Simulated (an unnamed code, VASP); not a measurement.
# Ti3Sn in VASP and in the unnamed code

INCAR

```
PREC = Accurate
ENCUT = 520
EDIFF = 1E-7
ISMEAR = -1
SIGMA = 0.05
LREAL = F
LASPH = T
NELM = 100
ALGO = Normal
ISIF = 2
LWAVE = F
LCHARG = F
GGA = CA
NBANDS = 33
```

The input KPOINTS:

```
regular mesh
0
Gamma
  4 4 4
```

POSCAR

```
Ti3Sn
1.0
    4.1569290000      0.0000000000      0.0000000000
    0.0000000000      4.1569290000      0.0000000000
    0.0000000000      0.0000000000      4.1569290000
Ti Sn
3 1
Direct
    0.4947497643      0.5122759553      0.0036679614
    0.4848598747     -0.0418757803      0.5153785659
    0.0189790253      0.4745036478      0.5276046033
   -0.0072391307      0.0443090654      0.0101342981
```

Input for the unnamed code:

```yaml
crystal:
  lattice:
    - [4.156929, 0.0, 0.0]
    - [0.0, 4.156929, 0.0]
    - [0.0, 0.0, 4.156929]
  atoms:
    - { symbol: Ti, position: [0.4947497642745099, 0.5122759553153002, 0.0036679614122156383] }
    - { symbol: Ti, position: [0.4848598747396696, -0.0418757803209895, 0.515378565880368] }
    - { symbol: Ti, position: [0.01897902533770201, 0.47450364776398274, 0.5276046032553451] }
    - { symbol: Sn, position: [-0.007239130668444027, 0.044309065420281984, 0.010134298059194745] }
kpoints:
  mp_grid:
    grid: [4, 4, 4]
hamiltonian:
  xc: lda
scf:
  mixing:
    algorithm: broyden
    preconditioner: kerker_dos
  occupations:
    method: fermi_dirac
    width: 0.05
output:
  forces: true
```

Alike in both runs: task single point; functional LDA; k mesh 4 × 4 × 4; occupations fermi-dirac, width 0.05 eV; no spin polarisation.

|  | VASP | unnamed code |
| --- | --- | --- |
| version | VASP 6.6.1 | unnamed code |
| potentials or method | VASP PAW LDA potentials, release 64 (Ti_sv, Sn_d) | plane waves, PAW |
| plane-wave cutoff (eV) | 520 | 420 |
| valence electrons in the cell | 50 | 50 |

The unnamed code gave:

- rms of the force components (eV/Å): 0.775

Task: Which values does VASP return?

Result: rms of the force components (eV/Å): 0.779.

LDA's correlation is that of Perdew and Zunger in VASP and of Perdew and Wang (1992) in the unnamed code. Atom by atom the forces differ by 0.005 eV/Å (rms over components).

The k mesh is coarse, so the values compare programs but aren't converged.
